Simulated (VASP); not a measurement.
# Al9N in VASP: a series of runs

The runs below take Al9N through single point, with PBE.

All numbers are computed with VASP 6.6.1; they aren't measurements. Logs are shortened: lines on timing, memory, paths and dates and some standing lists are left out, and cuts for length are marked.

### Step 1. The cell of the first run

The cell holds a slab with vacuum, 20 atoms: a = 5.707 Å, b = 9.806 Å, c = 22.790 Å, α = 90.00°, β = 90.00°, γ = 98.37°.

### Step 2. Single point, PBE

INCAR

```
SYSTEM = Al9N
PREC     = Accurate       ! precision mode
ENCUT    = 520            ! plane-wave cutoff, eV
EDIFF    = 1E-6           ! SCF threshold, eV
ISMEAR   = 0              ! smearing method
SIGMA    = 0.1            ! smearing width, eV
LREAL    = Auto         
LASPH    = .True.         ! aspherical terms in the spheres
NELM     = 80             ! most SCF steps
ALGO     = Normal         ! electronic algorithm
ISIF     = 2              ! what is computed and relaxed
LWAVE    = .False.        ! write WAVECAR
LCHARG   = .True.         ! write CHGCAR
LDIPOL   = .True.       
IDIPOL   = 3            
DIPOL    = 0.5 0.5 0.299
GGA      = PE             ! functional
LELF     = .True.         ! ELF
LVHAR    = .True.       
LVACPOTAV= .True.       
NBANDS   = 48             ! bands
```

KPOINTS

```
regular mesh
0
Gamma
  5 3 1
  0 0 0
```

POSCAR

```
Al9N
1.0
    5.7070863110      0.0000000000      0.0000000000
   -1.4267715777      9.7014842372      0.0000000000
    0.0000000000      0.0000000000     22.7903703877
Al N
18 2
Direct
    0.2662216041      0.0648864163      0.1755127245
    0.7662216041      0.0648864163      0.1755127245
    0.3354806058      0.3419224231      0.2192029851
    0.8354806058      0.3419224231      0.2192029851
    0.1493324061      0.5973296244      0.2279410371
    0.6493324061      0.5973296244      0.2279410371
    0.4631842064      0.8527368258      0.2366790893
    0.9631842064      0.8527368258      0.2366790893
    0.0319772075      0.1277109158      0.2808262501
    0.5319772075      0.1277109158      0.2808262501
    0.0997917578      0.4042231245      0.3301071117
    0.5997917578      0.4042231245      0.3301071117
    0.4144000538      0.6596656467      0.3369822073
    0.9144000538      0.6596656467      0.3369822073
    0.2263076930      0.9110819227      0.3449259125
    0.7263076930      0.9110819227      0.3449259125
    0.2962427187      0.1814071959      0.3857054641
    0.7962427187      0.1814071959      0.3857054641
    0.2134765532      0.9110819227      0.4488900449
    0.7391388328      0.9110819227      0.4488900449
```

Potentials or basis: VASP PAW PBE potentials, release 64 (Al, N).

Started as:

```console
$ cat potpaw_PBE.64/Al/POTCAR potpaw_PBE.64/N/POTCAR > POTCAR
$ mpirun -np 1 vasp_std > vasp.out
```

OUTCAR:

```text
SYSTEM = Al9N
   PREC = Accurate
   ENCUT = 520
   EDIFF = 1E-6
   ISMEAR = 0
   LREAL = Auto
   LASPH = .True.
   NELM = 80
   ISIF = 2
   GGA = PE

 ion  position               nearest neighbor table
   1  0.266  0.065  0.176-   2 2.85   2 2.85   9 2.86  10 2.86   7 2.87   3 2.87   8 2.87
   2  0.766  0.065  0.176-   1 2.85   1 2.85  10 2.86   9 2.86   8 2.87   4 2.87   7 2.87
   3  0.335  0.342  0.219-   4 2.85   4 2.85   6 2.87   5 2.87   1 2.87   9 2.89  10 2.89  12 2.96
                            11 2.97
   4  0.835  0.342  0.219-   3 2.85   3 2.85   5 2.87   6 2.87   2 2.87  10 2.89   9 2.89  11 2.96
                            12 2.97
   5  0.149  0.597  0.228-   6 2.85   6 2.85   4 2.87   3 2.87   7 2.87   8 2.87  13 2.93  14 2.93
                            11 2.99
   6  0.649  0.597  0.228-   5 2.85   5 2.85   3 2.87   4 2.87   8 2.87   7 2.87  14 2.93  13 2.93
                            12 2.99
   7  0.463  0.853  0.237-  10 2.85   8 2.85   8 2.85   5 2.87   1 2.87   6 2.87   2 2.87  16 2.90
                            15 2.91  13 2.96
   8  0.963  0.853  0.237-   9 2.85   7 2.85   7 2.85   6 2.87   2 2.87   5 2.87   1 2.87  15 2.90
                            16 2.91  14 2.96
   9  0.032  0.128  0.281-  18 2.83  17 2.83   8 2.85  10 2.85  10 2.85   1 2.86   2 2.86   3 2.89
                             4 2.89  11 2.91  15 2.93  16 2.93
  10  0.532  0.128  0.281-  17 2.83  18 2.83   7 2.85   9 2.85   9 2.85   2 2.86   1 2.86   4 2.89
                             3 2.89  12 2.91  16 2.93  15 2.93
  11  0.100  0.404  0.330-  12 2.85  12 2.85  14 2.86  13 2.87  18 2.88  17 2.89   9 2.91   4 2.96
                             3 2.97   5 2.99
  12  0.600  0.404  0.330-  11 2.85  11 2.85  13 2.86  14 2.87  17 2.88  18 2.89  10 2.91   3 2.96
                             4 2.97   6 2.99
  13  0.414  0.660  0.337-  16 2.83  15 2.83  14 2.85  14 2.85  12 2.86  11 2.87   5 2.93   6 2.93
                             7 2.96
  14  0.914  0.660  0.337-  15 2.83  16 2.83  13 2.85  13 2.85  11 2.86  12 2.87   6 2.93   5 2.93
                             8 2.96
  15  0.226  0.911  0.345-  19 2.37  17 2.78  14 2.83  13 2.83  16 2.85  16 2.85   8 2.90   7 2.91
                             9 2.93  10 2.93
  16  0.726  0.911  0.345-  20 2.37  18 2.78  13 2.83  14 2.83  15 2.85  15 2.85   7 2.90   8 2.91
                            10 2.93   9 2.93
  17  0.296  0.181  0.386-  15 2.78  10 2.83   9 2.83  18 2.85  18 2.85  12 2.88  11 2.89
  18  0.796  0.181  0.386-  16 2.78   9 2.83  10 2.83  17 2.85  17 2.85  11 2.88  12 2.89
  19  0.213  0.911  0.449-  15 2.37
  20  0.739  0.911  0.449-  16 2.37

  LATTYP: Found a simple monoclinic cell.
 ALAT       =     5.7070863110
 B/A-ratio  =     3.9933460168
 C/A-ratio  =     1.7181865164
 COS(beta)  =    -0.1455022476

  Lattice vectors:

 A1 = (   5.7070863110,   0.0000000000,   0.0000000000)
 A2 = (   0.0000000000,   0.0000000000, -22.7903703877)
 A3 = (  -1.4267715777,   9.7014842372,   0.0000000000)
[... 161 lines left out ...]
   ISMEAR =     0;   SIGMA  =   0.10  broadening in eV -4-tet -1-fermi 0-gaus
   EFERMI_NEDOS =   21; number of points for ismear=-14 and -15
   IALGO  =     38    algorithm
   IMIX   =      4    mixing-type and parameters
     AMIX     =   0.40;   BMIX     =  1.00
     AMIX_MAG =   1.60;   BMIX_MAG =  1.00
  volume/ion in A,a.u.               =      63.09       425.77
  Fermi-wavevector in a.u.,A,eV,Ry     =   0.605992  1.145159  4.996416  0.367226
  Thomas-Fermi vector in A             =   1.659921
   LORBIT       =      0    0 simple, 1 ext, 2 COOP (PROOUT), +10 PAW based schemes
   GGA     = PE    functional components
   LHFCALC =     F    Hartree Fock is set to
   AEXX    =    0.0000 exact exchange contribution
   IVDW    =     0    specifies the selected vdW correction
   LEPSILON=     F    determine dielectric tensor
   LRPA    =     F    only Hartree local field effects (RPA)
 non-spin polarized calculation
 Gauss-broadening in eV      SIGMA  =   0.10
  energy-cutoff  :      520.00
  volume of cell :     1261.84
 maximum number of plane-waves:     34010
   NGX = 21   NGY = 37   NGZ = 85

 number of electron      63.9999998 magnetization

 dipolmoment           0.000000      0.000000      0.535546 electrons x Angstroem

 Free energy of the ion-electron system (eV)
  ---------------------------------------------------
  ext. energy  EPLUGINS =         0.00000000
  ---------------------------------------------------
  free energy    TOTEN  =       -69.49865021 eV

  energy without entropy =      -69.45644473  energy(sigma->0) =      -69.47754747

 E-fermi :  -1.8111     XC(G=0):  -3.4861

 val. band max:       -1.8270165261   @ k =   0.0000   0.0000   0.0000
 cond. band min:      -1.8016744684   @ k =   0.4000   0.0000   0.0000
 fundamental gap:      0.0253420578
 Fermi energy:        -1.8111261589

 k-point     1 :       0.0000    0.0000    0.0000
  band No.  band energies     occupation
      1     -14.0168      2.00000
      2     -13.1883      2.00000
      3     -11.7922      2.00000
      4     -10.2897      2.00000
      5     -10.1674      2.00000
      6      -9.4404      2.00000
[... 365 lines left out ...]
     43       0.1406      0.00000
     44       0.3760      0.00000
 [bands above 44 left out]

------------------------ aborting loop because EDIFF is reached ----------------------------------------

  FORCE on cell =-STRESS in cart. coord.  units (eV):
  Direction    XX          YY          ZZ          XY          YZ          ZX
  --------------------------------------------------------------------------------------
  -------------------------------------------------------------------------------------
  Total      -15.6820515    -14.9766691    -14.7956376     -0.1312346      3.3696890      0.1552033
  in kB      -19.9117509    -19.0161157    -18.7862571     -0.1666306      4.2785479      0.1970641
  external PRESSURE =     -19.2380412 kB  Pullay stress =       0.0000000 kB

 VOLUME and BASIS-vectors are now :
 -----------------------------------------------------------------------------
  energy-cutoff  :      520.00
  volume of cell :     1261.84
      direct lattice vectors                 reciprocal lattice vectors
     5.707086311  0.000000000  0.000000000     0.175220760  0.025769253  0.000000000
    -1.426771578  9.701484237  0.000000000     0.000000000  0.103077011  0.000000000
     0.000000000  0.000000000 22.790370388     0.000000000  0.000000000  0.043878181

 POSITION                                       TOTAL-FORCE (eV/Angst)
 -----------------------------------------------------------------------------------
      1.42677      0.62949      4.00000        -0.007253      0.118791      0.067657
      4.28031      0.62949      4.00000        -0.006081      0.117118      0.064253
      1.42677      3.31715      4.99572         0.000108      0.035165      0.102794
      4.28031      3.31715      4.99572        -0.005694      0.042267      0.097487
      0.00000      5.79498      5.19486         0.001088     -0.073990     -0.039109
      2.85354      5.79498      5.19486        -0.018105     -0.082783     -0.036263
[... 12 lines left out ...]
     -0.08158      8.83885     10.23037        -0.753056      0.923155     -3.146976
      2.91842      8.83885     10.23037         0.767519      0.929200     -3.151723
 -----------------------------------------------------------------------------------
    total drift:                               -0.007620     -0.033020     -0.006633

  FREE ENERGIE OF THE ION-ELECTRON SYSTEM (eV)
  ---------------------------------------------------
  free  energy   TOTEN  =       -69.4986502073 eV

  energy  without entropy=      -69.4564447308  energy(sigma->0) =      -69.47754747

 vacuum level on the upper side and lower side of the slab         4.183         2.432
```

OSZICAR:

```text
N       E                     dE             d eps       ncg     rms          rms(c)
DAV:   1     0.288946567478E+03    0.28895E+03   -0.18219E+04   768   0.913E+02
DAV:   2    -0.308308440255E+02   -0.31978E+03   -0.30630E+03  1104   0.163E+02
DAV:   3    -0.702581213435E+02   -0.39427E+02   -0.31727E+02  1104   0.467E+01
[... 21 lines left out ...]
DAV:  25    -0.694986374116E+02   -0.11720E-04   -0.59321E-07   632   0.228E-03    0.123E-03
DAV:  26    -0.694986442822E+02   -0.68707E-05   -0.31941E-07   568   0.155E-03    0.694E-04
DAV:  27    -0.694986481321E+02   -0.38499E-05   -0.20098E-07   568   0.130E-03    0.320E-04
DAV:  28    -0.694986496782E+02   -0.15461E-05   -0.78367E-08   568   0.917E-04    0.423E-04
DAV:  29    -0.694986502073E+02   -0.52915E-06   -0.34553E-08   544   0.650E-04
   1 F= -.69498650E+02 E0= -.69477547E+02  d E =-.422055E-01
```

It took 43 min on 1 thread of Intel Xeon 8259CL, shared host; peak memory 1.2 GiB.

Results:

```yaml
Free_energy: -69.4987 eV
Largest_force: 3.374 eV/Å
Band_gap_on_the_k_mesh: zero (bands 32 and 33 overlap by 0.38 eV)
```

Forces on the atoms (eV/Å):
```
Al  -0.007  0.119  0.068
Al  -0.006  0.117  0.064
Al   0.000  0.035  0.103
Al  -0.006  0.042  0.097
Al   0.001 -0.074 -0.039
Al  -0.018 -0.083 -0.036
Al  -0.010 -0.064 -0.033
Al  -0.004 -0.046 -0.012
Al   0.010 -0.113  0.052
Al   0.001 -0.106  0.055
Al   0.007 -0.029  0.044
Al   0.008 -0.030  0.033
Al  -0.018 -0.108  0.041
Al  -0.010 -0.114  0.063
Al  -0.060 -0.197  2.284
Al   0.102 -0.192  2.282
Al  -0.009 -0.503  0.616
Al   0.005 -0.506  0.616
N   -0.753  0.923 -3.147
N    0.768  0.929 -3.152
```

### Step 3. Single point, PBE

INCAR

```
ALGO = Normal
DIPOL = 0.5 0.5 0.297
EDIFF = 1E-7
ENCUT = 520
GGA = PE
IDIPOL = 3
ISIF = 2
ISMEAR = 0
LASPH = T
LCHARG = F
LDIPOL = T
LREAL = Auto
LWAVE = F
NBANDS = 48
NELM = 80
PREC = Accurate
SIGMA = 0.1
```

KPOINTS

```
k-points
0
Gamma
  5 3 1
```

Edit POSCAR of step 2 so:

```diff
@@ -26,3 +26,3 @@
     0.7962427187      0.1814071959      0.3857054641
-    0.2134765532      0.9110819227      0.4488900449
-    0.7391388328      0.9110819227      0.4488900449
+    0.3799362750      0.9110819227      0.4348490270
+    0.5726791109      0.9110819227      0.4348490270
```

Potentials or basis: VASP PAW PBE potentials, release 64 (Al, N).

Started as:

```console
$ cat potpaw_PBE.64/Al/POTCAR potpaw_PBE.64/N/POTCAR > POTCAR
$ mpirun -np 1 vasp_std > vasp.out
```

Run time: 43 min. Hardware: 1 thread of Intel Xeon 8259CL, shared host; peak memory 1.2 GiB.

It converged, with:

```yaml
Free_energy: -76.6125 eV
Largest_force: 7.711 eV/Å
Band_gap_on_the_k_mesh: zero (bands 32 and 33 overlap by 0.66 eV)
```

Forces in eV/Å, atoms in the order of the input:
```
Al  -0.007  0.168  0.067
Al   0.002  0.151  0.078
Al  -0.064  0.069  0.015
Al   0.084  0.056  0.018
Al  -0.029 -0.083  0.033
Al   0.005 -0.060  0.033
Al   0.008 -0.110 -0.155
Al  -0.007 -0.162 -0.214
Al  -0.004  0.079 -0.031
Al   0.001 -0.031  0.110
Al  -0.023 -0.106 -0.051
Al   0.028  0.032 -0.047
Al  -0.011 -0.233 -0.236
Al  -0.015  0.014  0.000
Al  -0.685 -0.104 -0.485
Al   0.705 -0.098 -0.485
Al  -0.190  0.407 -0.063
Al   0.188  0.417 -0.052
N   -7.657 -0.226  0.729
N    7.674 -0.180  0.738
```

Levels at points of the mesh, in eV from the Fermi level:
```csv
k point,band 30,band 31,band 32,band 33,band 34,band 35
"(0.00, 0.00, 0.00)",-0.93,-0.65,-0.60,-0.48,-0.33,0.16
```

Caveat: the standard files for N, O and F lose accuracy on very short bonds.

### Step 4. Single point, PBE

INCAR

```
PREC = Accurate ; ENCUT = 520
EDIFF = 1E-6 ; ISMEAR = 0
SIGMA = 0.1 ; LREAL = Auto
LASPH = True ; NELM = 100
ALGO = Normal ; ISIF = 2
LWAVE = False ; LCHARG = False
LDIPOL = True ; IDIPOL = 3
DIPOL = 0.5 0.5 0.300 ; GGA = PE
NBANDS = 48
```

KPOINTS

```
regular mesh
0
Gamma
  5 3 1
```

Edit POSCAR of step 3 so:

```diff
@@ -26,3 +26,3 @@
     0.7962427187      0.1814071959      0.3857054641
-    0.3799362750      0.9110819227      0.4348490270
-    0.5726791109      0.9110819227      0.4348490270
+    0.3799362750      0.9110819227      0.4629310629
+    0.5726791109      0.9110819227      0.4629310629
```

Started as:

```console
$ cat potpaw_PBE.64/Al/POTCAR potpaw_PBE.64/N/POTCAR > POTCAR
$ mpirun -np 1 vasp_std > vasp.out
```

Run time: 40 min. Hardware: 1 thread of Intel Xeon 8259CL, shared host; peak memory 1.1 GiB.

The run converged. Its results:

| Item | Value |
| --- | --- |
| Free energy | -77.4005 eV |
| Largest force | 3.513 eV/Å |
| Band gap on the k mesh | zero (bands 32 and 33 overlap by 0.74 eV) |

Forces in eV/Å, atoms in the order of the input:
```
Al  -0.063  0.161  0.038
Al   0.055  0.148  0.045
Al  -0.037  0.059  0.036
Al   0.055  0.074  0.033
Al   0.002 -0.068  0.015
Al  -0.009 -0.075  0.013
Al  -0.013 -0.134 -0.179
Al   0.018 -0.121 -0.134
Al  -0.006  0.040 -0.008
Al   0.005  0.020  0.016
Al  -0.013 -0.031 -0.018
Al   0.018  0.005 -0.026
Al  -0.019 -0.035 -0.061
Al   0.003  0.000  0.005
Al  -0.225 -0.043 -0.275
Al   0.223 -0.016 -0.275
Al  -0.093  0.161 -0.090
Al   0.093  0.138 -0.072
N   -3.472 -0.149  0.464
N    3.478 -0.135  0.473
```

Levels at points of the mesh, in eV from the Fermi level:
```csv
k point,band 30,band 31,band 32,band 33,band 34,band 35
"(0.00, 0.00, 0.00)",-0.94,-0.93,-0.62,-0.58,-0.35,0.11
```

Caveat: the standard files for N, O and F lose accuracy on very short bonds.

### Step 5. Single point, PBE

INCAR

```
SYSTEM = Al9N
PREC = Accurate
ENCUT = 520
EDIFF = 1E-6
ISMEAR = 0
SIGMA = 0.1
LREAL = Auto
LASPH = .TRUE.
NELM = 60
ALGO = Normal
ISIF = 2
LWAVE = .FALSE.
LCHARG = .FALSE.
LDIPOL = .TRUE.
IDIPOL = 3
DIPOL = 0.5 0.5 0.304
GGA = PE
NBANDS = 48
```

KPOINTS

```
regular mesh
0
G
  5 3 1
  0 0 0
```

Edit POSCAR of step 4 so:

```diff
@@ -26,3 +26,3 @@
     0.7962427187      0.1814071959      0.3857054641
-    0.3799362750      0.9110819227      0.4629310629
-    0.5726791109      0.9110819227      0.4629310629
+    0.3799362750      0.9110819227      0.4997887351
+    0.5726791109      0.9110819227      0.4997887351
```

Started as:

```console
$ cat potpaw_PBE.64/Al/POTCAR potpaw_PBE.64/N/POTCAR > POTCAR
$ mpirun -np 1 vasp_std > vasp.out
```

Wall time 52 min (1 thread of Intel Xeon 8259CL, shared host); peak memory 1.1 GiB.

It converged, with:

```yaml
Free_energy: -77.8288 eV
Largest_force: 2.305 eV/Å
Band_gap_on_the_k_mesh: zero (bands 32 and 33 overlap by 0.73 eV)
```

Forces on the atoms (eV/Å):
```
Al  -0.021  0.158  0.030
Al   0.009  0.154  0.031
Al  -0.003  0.039  0.057
Al   0.015  0.044  0.056
Al   0.001 -0.074  0.028
Al  -0.004 -0.075  0.026
Al  -0.002 -0.107 -0.127
Al   0.006 -0.101 -0.119
Al   0.000  0.013 -0.003
Al   0.000  0.016 -0.008
Al   0.001 -0.015 -0.002
Al   0.006 -0.010 -0.006
Al  -0.007 -0.007 -0.010
Al  -0.003 -0.007 -0.002
Al  -0.029 -0.005 -0.047
Al   0.023  0.000 -0.049
Al  -0.015  0.023 -0.030
Al   0.019  0.018 -0.025
N   -2.300 -0.033  0.099
N    2.302 -0.031  0.100
```

Levels at points of the mesh, in eV from the Fermi level:
| k point | band 29 | band 30 | band 31 | band 32 | band 33 | band 34 | band 35 | band 36 |
| --- | --- | --- | --- | --- | --- | --- | --- | --- |
| (0.00, 0.00, 0.00) | -1.09 | -1.08 | -0.94 | -0.62 | -0.58 | -0.29 | 0.11 | 0.89 |

Caveat: the standard files for N, O and F lose accuracy on very short bonds.

### Step 6. Overview

```tsv
cell	gap on the mesh (eV)	largest force (eV/Å)
as given, atomic positions A	none	3.37
as given, atomic positions B	none	7.71
as given, atomic positions C	none	3.51
as given, atomic positions D	none	2.30
```

Alike in all rows: task single point; level PBE; potentials or basis VASP PAW PBE potentials, release 64 (Al, N); no spin polarisation; k mesh 5 × 3 × 1; cutoff (eV) 520; smearing gaussian 0.1 eV.

Caveats: the standard files for N, O and F lose accuracy on very short bonds (at least some runs).

Total energies depend on the potentials used, so only differences within one code and one set of settings carry meaning.

The gap in the log of VASP goes by the Fermi energy; the results here count the filled bands.